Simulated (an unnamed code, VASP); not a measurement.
## One calculation of Ti6Ge, two programs

Contents of INCAR:

```
PREC = Accurate
ENCUT = 620
EDIFF = 1E-6
ISMEAR = 0
SIGMA = 0.2
LREAL = F
LASPH = T
NELM = 300
ALGO = All
ISIF = 2
LWAVE = F
LCHARG = T
GGA = PE
LVHAR = T
NBANDS = 52
GGA_COMPAT = F
ISEARCH = 1
KPAR = 4
```

The input KPOINTS:

```
Automatic mesh
0
Gamma
  6 6 6
```

POSCAR

```
Ti6Ge
1.0
    0.0000000000      0.0000000000      4.7407073309
    5.3860326451      0.0000000000      0.0000000000
   -2.6930163226      4.6644410962      0.0000000000
Ti Ge
6 1
Direct
    0.5000000000      0.5165042900      0.0000000000
    0.5000000000      1.0000000000      0.5165042900
    0.5000000000      0.4834957100      0.4834957100
    0.0000000000      0.3236059947      0.0000000000
    0.0000000000      0.0000000000      0.3236059947
    0.0000000000      0.6763940053      0.6763940053
    0.5000000000      0.0000000000      0.0000000000
```

Input for the unnamed code:

```yaml
crystal:
  lattice:
    - [0.0, 0.0, 4.7407073309]
    - [5.3860326451, 0.0, 0.0]
    - [-2.6930163226, 4.6644410962, 0.0]
  atoms:
    - { symbol: Ti, position: [0.5, 0.51650429, 0.0] }
    - { symbol: Ti, position: [0.5, 1.0, 0.51650429] }
    - { symbol: Ti, position: [0.5, 0.48349571, 0.48349571] }
    - { symbol: Ti, position: [0.0, 0.3236059947, 0.0] }
    - { symbol: Ti, position: [0.0, 0.0, 0.3236059947] }
    - { symbol: Ti, position: [0.0, 0.6763940053, 0.6763940053] }
    - { symbol: Ge, position: [0.5, 0.0, 0.0] }
basis:
  ecutwfc: 420
kpoints:
  mp_grid: { grid: [6, 6, 6] }
hamiltonian:
  xc: pbe
scf:
  occupations: { method: gaussian, width: 0.2 }
  lower_state_search: "off"
output:
  forces: true
  stress: true
  eigenvalues: true
```

Alike in both runs: task single point; functional PBE; k mesh 6 × 6 × 6; occupations gaussian, width 0.2 eV; no spin polarisation.

|  | VASP | unnamed code |
| --- | --- | --- |
| version | VASP 6.6.1 | unnamed code |
| potentials or method | VASP PAW PBE potentials, release 64 (Ti_sv, Ge_d) | scalar-relativistic, plane waves, PAW |
| plane-wave cutoff (eV) | 620 | 420 |
| valence electrons in the cell | 86 | 86 |

|  | VASP | unnamed code | unnamed code less VASP |
| --- | --- | --- | --- |
| gap on the k mesh at the Fermi level (eV) | none | none | - |
| pressure (GPa) | 0.1 | 0.2 | +0.12 |
| traceless stress, the component that is largest in VASP (GPa) | 0.18 | 0.15 | -0.037 |
| rms of the force components (eV/Å) | 0.008 | 0.008 | +0.0001 |

Atom by atom the forces differ by 0.000 eV/Å (rms over components). A gap of «none» marks a metal or a gap that the smearing closes.

Time and hardware:

|  | unnamed code | VASP |
| --- | --- | --- |
| wall time | 15 s | not given |
| run on | 1 thread | 4 cores (one MPI rank each) |
| processor | Intel Xeon at 2.7 GHz | Intel Xeon 6975P-C (Granite Rapids) |
| launch command | `dft run input.yaml --threads 1 --pin off --max-ram 2560MiB --backend cpu --events-out ev --progress --plain --runs-dir out` | `mpirun -np 4 vasp_std > vasp.out` |

Each run was timed once on a host shared with other jobs, which can slow it. A time includes anything else that the run computed. The unnamed code was a development build.
